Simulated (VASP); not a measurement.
# Al16Si (a cell with a defect) in VASP: a series of runs

Aim: see how the results for Al16Si (a cell with a defect) move with the level of theory and the settings. Levels: LDA, PBEsol, r2SCAN. Tasks: single point.

Everything below comes from runs of VASP 6.6.1. Logs are shortened: lines on timing, memory, paths and dates and some standing lists are left out, and cuts for length are marked.

**1. The cell of the first run**

The cell holds a defect, 17 atoms: a = 6.996 Å, b = 6.996 Å, c = 6.996 Å, α = 109.47°, β = 109.47°, γ = 109.47°.

**2. Single point, LDA**

File INCAR:

```
PREC = Accurate
ENCUT = 400
EDIFF = 1E-6
ISMEAR = 1
SIGMA = 0.1
LREAL = F
LASPH = T
NELM = 120
ALGO = Normal
ISIF = 2
LWAVE = F
LCHARG = F
NBANDS = 40
GGA_COMPAT = F
```

File KPOINTS:

```
regular mesh
0
Gamma
  3 3 3
```

File POSCAR:

```
Al16Si
1.0
   -4.0389296000      4.0389296000      4.0389296000
    4.0389296000     -4.0389296000      4.0389296000
    4.0389296000      4.0389296000     -4.0389296000
Al Si
16 1
Direct
    0.0073050800     -0.0044530300      0.0152486100
   -0.0020973500      0.2027372000      0.7177242700
    0.0079108000      0.4982174900      0.5171399000
   -0.0023876700      0.7865677400      0.3019756900
    0.2302348300     -0.0217731000      0.7583109200
    0.2621100500      0.2768570100      0.4915208300
    0.1816292400      0.4742092000      0.2119138200
    0.3115597100      0.7796804500      0.0368009600
    0.4951768700      0.0536474600      0.5326611000
    0.4848824000      0.2580735700      0.2344382200
    0.4949506500      0.4689481300     -0.0514874600
    0.4855691900      0.7566748400      0.7322445800
    0.7787783700      0.0358530000      0.2490495700
    0.7135889100      0.2189323600      0.0008896900
    0.8746303400      0.5001608500      0.8818449500
    0.6185713000      0.7561339300      0.3698723100
    0.7459608300      0.6263564700      0.6244492900
```

Potentials or basis: VASP PAW LDA potentials, release 64 (Al, Si).

Started as:

```bash
$ cat potpaw_LDA.64/Al/POTCAR potpaw_LDA.64/Si/POTCAR > POTCAR
$ mpirun -np 1 vasp_std > vasp.out
```

OUTCAR:

```text
PREC = Accurate
   ENCUT = 400
   EDIFF = 1E-6
   ISMEAR = 1
   LREAL = F
   LASPH = T
   NELM = 120
   ISIF = 2

 ion  position               nearest neighbor table
   1  0.007  0.996  0.015-  17 2.51  13 2.65   6 2.74  10 2.74   5 2.74   7 2.77   4 2.85   2 2.90
                            14 2.96  15 2.98   8 2.99  12 2.99
   2  0.998  0.203  0.718-  15 2.58   5 2.62  13 2.71  16 2.80   6 2.84  11 2.85   3 2.85   7 2.87
                             1 2.90   9 2.96  14 3.24   8 3.30   4 3.36
   3  0.008  0.498  0.517-  17 2.51  13 2.65   6 2.73  12 2.74   5 2.74   7 2.77   2 2.85   4 2.90
                            14 2.96   8 2.98  15 2.99  10 3.00
   4  0.998  0.787  0.302-  15 2.58   5 2.62  13 2.71  16 2.80   6 2.84   9 2.85   1 2.85   7 2.89
                             3 2.90  11 2.96  14 3.24   8 3.32   2 3.36
   5  0.230  0.978  0.758-   4 2.62   2 2.62  10 2.73  12 2.74   1 2.74   3 2.74  14 2.76   8 2.76
                            11 2.84   9 2.84  17 3.03   6 3.23
   6  0.262  0.277  0.492-   9 2.62  11 2.62   3 2.73   1 2.74  12 2.74  10 2.74  13 2.76   7 2.76
                             2 2.84   4 2.84  17 3.03   5 3.23
   7  0.182  0.474  0.212-  16 2.59  15 2.69  14 2.69   6 2.76   1 2.77   3 2.77   8 2.84   2 2.87
                             4 2.89  10 2.98  12 2.99  11 3.30   9 3.32
   8  0.312  0.780  0.037-  15 2.60  13 2.68  16 2.69   5 2.76  10 2.77  12 2.77   7 2.84  11 2.87
                             9 2.88   3 2.98   1 2.99   2 3.30   4 3.32
   9  0.495  0.054  0.533-  16 2.58   6 2.62  14 2.71  15 2.80   5 2.84   4 2.85  12 2.86   8 2.88
                            10 2.89   2 2.96  13 3.24   7 3.32  11 3.36
  10  0.485  0.258  0.234-  17 2.50  14 2.65   5 2.73   1 2.74   6 2.74   8 2.77  11 2.86   9 2.89
                            13 2.96   7 2.98  16 2.99   3 3.00
  11  0.495  0.469  0.949-  16 2.58   6 2.62  14 2.71  15 2.80   5 2.84   2 2.85  10 2.86   8 2.87
                            12 2.90   4 2.96  13 3.24   7 3.30   9 3.36
  12  0.486  0.757  0.732-  17 2.51  14 2.65   5 2.74   3 2.74   6 2.74   8 2.77   9 2.86  11 2.90
                            13 2.96  16 2.98   7 2.99   1 2.99
  13  0.779  0.036  0.249-  16 2.46  14 2.49   3 2.65   1 2.65   8 2.68   4 2.71   2 2.71   6 2.76
                            10 2.96  12 2.96  11 3.24   9 3.24
  14  0.714  0.219  0.001-  15 2.46  13 2.49  10 2.65  12 2.65   7 2.69   9 2.71  11 2.71   5 2.76
                             3 2.96   1 2.96   2 3.24   4 3.24
  15  0.875  0.500  0.882-  17 2.31  14 2.46   4 2.58   2 2.58   8 2.60   7 2.69  11 2.80   9 2.80
                             1 2.98   3 2.99
  16  0.619  0.756  0.370-  17 2.31  13 2.46   9 2.58  11 2.58   7 2.59   8 2.69   2 2.80   4 2.80
                            12 2.98  10 2.99
  17  0.746  0.626  0.624-  15 2.31  16 2.31  10 2.50  12 2.51   3 2.51   1 2.51   6 3.03   5 3.03

  LATTYP: Found a body centered cubic cell.
 ALAT       =     8.0778592000

  Lattice vectors:

 A1 = (  -4.0389296000,   4.0389296000,   4.0389296000)
 A2 = (   4.0389296000,  -4.0389296000,   4.0389296000)
 A3 = (   4.0389296000,   4.0389296000,  -4.0389296000)

Analysis of symmetry for initial positions (statically):
=====================================================================
 Subroutine PRICEL returns:
 Original cell was already a primitive cell.
[... 162 lines left out ...]
  volume/ion in A,a.u.               =      15.50       104.62
  Fermi-wavevector in a.u.,A,eV,Ry     =   0.953066  1.801034 12.358646  0.908335
  Thomas-Fermi vector in A             =   2.081687
   LORBIT       =      0    0 simple, 1 ext, 2 COOP (PROOUT), +10 PAW based schemes
   GGA     = CA    functional components
   LHFCALC =     F    Hartree Fock is set to
   AEXX    =    0.0000 exact exchange contribution
   IVDW    =     0    specifies the selected vdW correction
   LEPSILON=     F    determine dielectric tensor
   LRPA    =     F    only Hartree local field effects (RPA)
 non-spin polarized calculation
 Methfessel and Paxton  Order N= 1 SIGMA  =   0.10
  energy-cutoff  :      400.00
  volume of cell :      263.55
 maximum number of plane-waves:      4785
 NGX is ok and might be reduce to    48

 number of electron      52.0000000 magnetization

 Free energy of the ion-electron system (eV)
  ---------------------------------------------------
  ext. energy  EPLUGINS =         0.00000000
  ---------------------------------------------------
  free energy    TOTEN  =       -70.20660351 eV

  energy without entropy =      -70.19354562  energy(sigma->0) =      -70.20225088

 E-fermi :   8.5708     XC(G=0): -10.5681

 val. band max:        8.5674619479   @ k =  -0.3333   0.3333   0.3333
 cond. band min:       8.5715406706   @ k =   0.3333   0.3333  -0.3333
 fundamental gap:      0.0040787227
 Fermi energy:         8.5707576935

 k-point     1 :       0.0000    0.0000    0.0000
  band No.  band energies     occupation
      1      -3.3433      2.00000
      2      -0.4046      2.00000
      3       0.7642      2.00000
      4       1.0246      2.00000
      5       1.0569      2.00000
      6       1.1883      2.00000
[... 563 lines left out ...]
     37      10.9532      0.00000
     38      11.2380      0.00000
 [bands above 38 left out]

------------------------ aborting loop because EDIFF is reached ----------------------------------------

  FORCE on cell =-STRESS in cart. coord.  units (eV):
  Direction    XX          YY          ZZ          XY          YZ          ZX
  --------------------------------------------------------------------------------------
  -------------------------------------------------------------------------------------
  Total        8.9730383     16.2358738     11.8457702      0.0002134     -3.3900434      0.0031524
  in kB       54.5495616     98.7023307     72.0136865      0.0012974    -20.6090039      0.0191643
  external PRESSURE =      75.0885263 kB  Pullay stress =       0.0000000 kB

 VOLUME and BASIS-vectors are now :
 -----------------------------------------------------------------------------
  energy-cutoff  :      400.00
  volume of cell :      263.55
      direct lattice vectors                 reciprocal lattice vectors
    -4.038929600  4.038929600  4.038929600     0.000000000  0.123795176  0.123795176
     4.038929600 -4.038929600  4.038929600     0.123795176  0.000000000  0.123795176
     4.038929600  4.038929600 -4.038929600     0.123795176  0.123795176  0.000000000

 POSITION                                       TOTAL-FORCE (eV/Angst)
 -----------------------------------------------------------------------------------
      4.05303     -3.92985      3.98886         0.005473     -0.004310      0.011654
     -0.31278      6.11046      1.95046        -0.018804     -0.011370      0.021316
      4.06901      0.10838     -0.04448        -0.003298     -0.007540      0.014829
      0.36726      2.07205      5.98652         0.018388     -0.002262      0.021091
      6.08385      0.04168      1.81813        -0.007829      0.016877     -0.001848
      2.04478      1.92566      0.19163        -0.002662     -0.009843      0.001022
[... 9 lines left out ...]
      2.04949      0.93828      4.05845        -0.000020     -0.024761      0.008298
      2.03903      3.00518      3.02059        -0.002934     -0.010133      0.009353
 -----------------------------------------------------------------------------------
    total drift:                                0.000000      0.000057     -0.000005

  FREE ENERGIE OF THE ION-ELECTRON SYSTEM (eV)
  ---------------------------------------------------
  free  energy   TOTEN  =       -70.2066035129 eV

  energy  without entropy=      -70.1935456168  energy(sigma->0) =      -70.20225088
```

Run time: 3.9 min. Hardware: 1 thread of Intel Xeon 8259CL, shared host; peak memory 0.28 GiB.

Results:

```
Free energy            : -70.2066 eV
Pressure               : 7.5 GPa
Largest force          : 0.043 eV/Å
Band gap on the k mesh : zero (bands 26 and 27 overlap by 1.31 eV)
```

Forces in eV/Å, atoms in the order of the input:
```
Al   0.005 -0.004  0.012
Al  -0.019 -0.011  0.021
Al  -0.003 -0.008  0.015
Al   0.018 -0.002  0.021
Al  -0.008  0.017 -0.002
Al  -0.003 -0.010  0.001
Al   0.008 -0.030 -0.029
Al   0.004  0.021  0.016
Al   0.012  0.021 -0.032
Al  -0.016 -0.008 -0.006
Al  -0.014  0.022 -0.030
Al   0.021 -0.014 -0.008
Al   0.000  0.010  0.028
Al  -0.001 -0.008 -0.016
Al  -0.002  0.040 -0.008
Al   0.000 -0.025  0.008
Si  -0.003 -0.010  0.009
```

Caveat: the k points lie up to 0.37 Å⁻¹ apart, too coarse for converged energies and pressures of a metal.

**3. Single point, PBEsol**

File INCAR:

```
SYSTEM = Al16Si
PREC = Accurate
ENCUT = 400
EDIFF = 1E-6
ISMEAR = 1
SIGMA = 0.1
LREAL = .FALSE.
LASPH = .TRUE.
NELM = 120
ALGO = Normal
ISIF = 2
LWAVE = .FALSE.
LCHARG = .TRUE.
GGA = PS
LELF = .TRUE.
LVHAR = .TRUE.
NBANDS = 40
GGA_COMPAT = .FALSE.
```

File KPOINTS:

```
regular mesh
0
G
  3 3 3
  0 0 0
```

POSCAR is that of step 2.

Potentials or basis: VASP PAW PBE potentials, release 64 (Al, Si).

Started as:

```bash
$ cat potpaw_PBE.64/Al/POTCAR potpaw_PBE.64/Si/POTCAR > POTCAR
$ mpirun -np 1 vasp_std > vasp.out
```

Run time: 3.4 min. Hardware: 1 thread of Intel Xeon 8259CL, shared host; peak memory 0.34 GiB.

It converged, with:

| Quantity | Value |
| --- | --- |
| Free energy | -68.0618 eV |
| Pressure | 9.7 GPa |
| Largest force | 0.020 eV/Å |
| Band gap on the k mesh | zero (bands 26 and 27 overlap by 1.31 eV) |

Forces in eV/Å, atoms in the order of the input:
```
Al  -0.008 -0.014 -0.004
Al  -0.007  0.004 -0.004
Al   0.010 -0.017 -0.001
Al   0.007  0.015 -0.004
Al  -0.008  0.013 -0.004
Al  -0.003 -0.005  0.003
Al   0.009 -0.004 -0.007
Al   0.004 -0.005 -0.008
Al   0.000  0.006 -0.008
Al  -0.004  0.000  0.011
Al  -0.003  0.007 -0.005
Al   0.009 -0.006  0.007
Al   0.000 -0.004  0.010
Al  -0.001  0.006  0.003
Al  -0.003 -0.001 -0.002
Al   0.000  0.017  0.002
Si  -0.003 -0.010  0.010
```

Stress tensor (GPa, compression positive):
```
 7.59  0.00  0.00
 0.00 12.25 -2.19
 0.00 -2.19  9.25
```

Levels at points of the mesh, in eV from the Fermi level:
| k point | band 22 | band 23 | band 24 | band 25 | band 26 | band 27 | band 28 | band 29 |
| --- | --- | --- | --- | --- | --- | --- | --- | --- |
| (0.00, 0.00, 0.00) | 0.15 | 0.28 | 0.57 | 0.58 | 0.62 | 0.76 | 0.81 | 0.93 |

Caveat: the k points lie up to 0.37 Å⁻¹ apart, too coarse for converged energies and pressures of a metal; the PAW data sets were made with another functional, which shifts forces and pressure a little.

**4. Single point, r2SCAN**

POSCAR is that of step 3.

File INCAR.step1:

```
PREC = Accurate ; ENCUT = 440
ISMEAR = 1 ; SIGMA = 0.1
LREAL = F ; LASPH = T
NELM = 120 ; NBANDS = 40
GGA = PE ; ALGO = Normal
EDIFF = 1E-5 ; LWAVE = T
LCHARG = F ; GGA_COMPAT = F
```

File INCAR.step2:

```
PREC = Accurate ; ENCUT = 440
EDIFF = 1E-6 ; ISMEAR = 1
SIGMA = 0.1 ; LREAL = F
LASPH = T ; NELM = 120
ALGO = Normal ; ISIF = 2
LWAVE = F ; LCHARG = F
METAGGA = R2SCAN ; LMIXTAU = T
NBANDS = 40 ; ISTART = 1
GGA_COMPAT = F
```

File KPOINTS:

```
Automatic mesh
0
Gamma
  3 3 3
```

Potentials or basis: VASP PAW PBE potentials, release 64 (Al, Si).

Started as:

```bash
$ cat potpaw_PBE.64/Al/POTCAR potpaw_PBE.64/Si/POTCAR > POTCAR
$ cp INCAR.step1 INCAR
$ mpirun -np 1 vasp_std > vasp.out
$ cp INCAR.step2 INCAR
$ mpirun -np 1 vasp_std > vasp.out
```

OUTCAR:

```text
PREC = Accurate
   ENCUT = 440
   EDIFF = 1E-6
   ISMEAR = 1
   LREAL = F
   LASPH = T
   NELM = 120
   ISIF = 2
   METAGGA = R2SCAN
   ISTART = 1

 ion  position               nearest neighbor table
   1  0.007  0.996  0.015-  17 2.51  13 2.65   6 2.74  10 2.74   5 2.74   7 2.77   4 2.85   2 2.90
                            14 2.96  15 2.98   8 2.99  12 2.99
   2  0.998  0.203  0.718-  15 2.58   5 2.62  13 2.71  16 2.80   6 2.84  11 2.85   3 2.85   7 2.87
                             1 2.90   9 2.96  14 3.24   8 3.30   4 3.36
   3  0.008  0.498  0.517-  17 2.51  13 2.65   6 2.73  12 2.74   5 2.74   7 2.77   2 2.85   4 2.90
                            14 2.96   8 2.98  15 2.99  10 3.00
   4  0.998  0.787  0.302-  15 2.58   5 2.62  13 2.71  16 2.80   6 2.84   9 2.85   1 2.85   7 2.89
                             3 2.90  11 2.96  14 3.24   8 3.32   2 3.36
   5  0.230  0.978  0.758-   4 2.62   2 2.62  10 2.73  12 2.74   1 2.74   3 2.74  14 2.76   8 2.76
                            11 2.84   9 2.84  17 3.03   6 3.23
   6  0.262  0.277  0.492-   9 2.62  11 2.62   3 2.73   1 2.74  12 2.74  10 2.74  13 2.76   7 2.76
                             2 2.84   4 2.84  17 3.03   5 3.23
   7  0.182  0.474  0.212-  16 2.59  15 2.69  14 2.69   6 2.76   1 2.77   3 2.77   8 2.84   2 2.87
                             4 2.89  10 2.98  12 2.99  11 3.30   9 3.32
[... 801 lines left out ...]
     38      11.6884      0.00000
 [bands above 38 left out]

------------------------ aborting loop because EDIFF is reached ----------------------------------------

  FORCE on cell =-STRESS in cart. coord.  units (eV):
  Direction    XX          YY          ZZ          XY          YZ          ZX
  --------------------------------------------------------------------------------------
  -------------------------------------------------------------------------------------
  Total        9.3970962     18.7881464     13.7384739     -0.0007594     -3.8459042      0.0035697
  in kB       57.1275256    114.2182959     83.5199516     -0.0046167    -23.3803065      0.0217010
  external PRESSURE =      84.9552577 kB  Pullay stress =       0.0000000 kB

 VOLUME and BASIS-vectors are now :
 -----------------------------------------------------------------------------
  energy-cutoff  :      440.00
  volume of cell :      263.55
      direct lattice vectors                 reciprocal lattice vectors
    -4.038929600  4.038929600  4.038929600     0.000000000  0.123795176  0.123795176
     4.038929600 -4.038929600  4.038929600     0.123795176  0.000000000  0.123795176
     4.038929600  4.038929600 -4.038929600     0.123795176  0.123795176  0.000000000

 POSITION                                       TOTAL-FORCE (eV/Angst)
 -----------------------------------------------------------------------------------
      4.05303     -3.92985      3.98886        -0.024204      0.019370     -0.002269
     -0.31278      6.11046      1.95046         0.016742     -0.009197      0.036610
      4.06901      0.10838     -0.04448         0.025860      0.016068      0.000358
      0.36726      2.07205      5.98652        -0.016584      0.002000      0.036849
      6.08385      0.04168      1.81813        -0.009192      0.031641      0.020984
      2.04478      1.92566      0.19163        -0.003661     -0.023627     -0.021771
[... 9 lines left out ...]
      2.04949      0.93828      4.05845         0.000148      0.035793     -0.032301
      2.03903      3.00518      3.02059        -0.003440     -0.010738      0.009140
 -----------------------------------------------------------------------------------
    total drift:                               -0.000988      0.004641     -0.001219

  FREE ENERGIE OF THE ION-ELECTRON SYSTEM (eV)
  ---------------------------------------------------
  free  energy   TOTEN  =      -112.9495066908 eV

  energy  without entropy=     -112.9351835212  energy(sigma->0) =     -112.94473230
```

OUTCAR.step1:

```text
PREC = Accurate
   ENCUT = 440
   ISMEAR = 1
   LREAL = F
[... 849 lines left out ...]
      6.08385      0.04168      1.81813        -0.008341      0.007253     -0.002887
      2.04478      1.92566      0.19163        -0.002869      0.000294      0.001859
[... 9 lines left out ...]
      2.04949      0.93828      4.05845        -0.000057      0.009345     -0.000294
      2.03903      3.00518      3.02059        -0.003679     -0.010016      0.009654
 -----------------------------------------------------------------------------------
    total drift:                               -0.000013      0.000002      0.000004

  FREE ENERGIE OF THE ION-ELECTRON SYSTEM (eV)
  ---------------------------------------------------
  free  energy   TOTEN  =       -61.9768648024 eV

  energy  without entropy=      -61.9628652973  energy(sigma->0) =      -61.97219830
```

It took 14 min on 1 thread of Intel Xeon 8259CL, shared host; peak memory 0.38 GiB.

Results:

| Property | Result |
| --- | --- |
| Free energy | -112.9495 eV |
| Pressure | 8.5 GPa |
| Largest force | 0.056 eV/Å |
| Band gap on the k mesh | zero (bands 26 and 27 overlap by 1.35 eV) |

Forces on the atoms (eV/Å):
```
Al  -0.024  0.019 -0.002
Al   0.017 -0.009  0.037
Al   0.026  0.016  0.000
Al  -0.017  0.002  0.037
Al  -0.009  0.032  0.021
Al  -0.004 -0.024 -0.022
Al   0.009 -0.014  0.001
Al   0.005  0.003 -0.016
Al  -0.023  0.019 -0.048
Al   0.012 -0.033  0.010
Al   0.023  0.020 -0.046
Al  -0.007 -0.039  0.006
Al   0.001  0.009 -0.025
Al  -0.002 -0.007  0.038
Al  -0.003 -0.020  0.033
Al   0.000  0.036 -0.032
Si  -0.003 -0.011  0.009
```

Levels at points of the mesh, in eV from the Fermi level:
| k point | band 23 | band 24 | band 25 | band 26 | band 27 | band 28 | band 29 | band 30 |
| --- | --- | --- | --- | --- | --- | --- | --- | --- |
| (0.00, 0.00, 0.00) | 0.24 | 0.55 | 0.57 | 0.61 | 0.75 | 0.83 | 0.92 | 1.02 |

Caveat: the k points lie up to 0.37 Å⁻¹ apart, too coarse for converged energies and pressures of a metal; the PAW data sets were made with another functional, which shifts forces and pressure a little.

**5. Overview**

| level | potentials or basis | cutoff (eV) | gap on the mesh (eV) | pressure (GPa) | largest force (eV/Å) |
| --- | --- | --- | --- | --- | --- |
| LDA | VASP PAW LDA potentials, release 64 (Al, Si) | 400 | none | 7.5 | 0.04 |
| PBEsol | VASP PAW PBE potentials, release 64 (Al, Si) | 400 | none | 9.7 | 0.02 |
| r2SCAN | VASP PAW PBE potentials, release 64 (Al, Si) | 440 | none | 8.5 | 0.06 |

Alike in all rows: task single point; no spin polarisation; cell as given; k mesh 3 × 3 × 3; smearing methfessel-paxton 0.1 eV.

Caveats: all runs use coarse meshes; the PAW data sets were made with another functional, which shifts forces and pressure a little (at least some runs).

Total energies depend on the potentials used, so only differences within one code and one set of settings carry meaning.
